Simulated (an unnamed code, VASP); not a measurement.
ZrS in VASP and in the unnamed code

```
CELL_PARAMETERS angstrom
0.00000 2.64238 2.64238
2.64238 0.00000 2.64238
2.64238 2.64238 0.00000
ATOMIC_POSITIONS crystal
Zr 0.00000 0.00000 0.00000
S 0.50000 0.50000 0.50000
```

Change from the starting cell: volume scaled by 1.02.

Alike in both runs: task single point; functional PBEsol; k mesh 9 × 9 × 9; occupations fermi-dirac, width 0.05 eV; no spin polarisation.

```csv
,VASP,unnamed code
version,VASP 6.6.1,unnamed code
potentials or method,"VASP PAW PBE potentials, release 64 (Zr_sv, S), cutoff 520 eV","all-electron LAPW, scalar-relativistic"
```

VASP gave:

| Item | Value |
| --- | --- |
| gap on the k mesh at the Fermi level (eV) | none |
| pressure (GPa) | -8.5 |

**Question.** What did the unnamed code give for the same quantities?

**Answer.** gap on the k mesh at the Fermi level (eV): none; pressure (GPa): -8.7.

VASP's potentials were made for PBE, not for PBEsol. A gap of «none» marks a metal or a gap that the smearing closes. The unnamed code ran all-electron here, and VASP with PAW potentials.

Run times:

|  | VASP | unnamed code |
| --- | --- | --- |
| wall time | not given | 8.7 s |
| run on | 1 core | 1 thread |
| processor | Intel Xeon 8259CL | Intel Xeon Platinum 8375C (Ice Lake) |
| launch command | `mpirun -np 1 vasp_std > vasp.out` | `dft run input.yaml --threads 1 --pin off --max-ram 3072MiB --backend cpu --events-out ev --progress --plain --runs-dir out` |

Each run was timed once on a host shared with other jobs, which can slow it. A time includes anything else that the run computed. The unnamed code was a development build. These times show the scale of the cost.
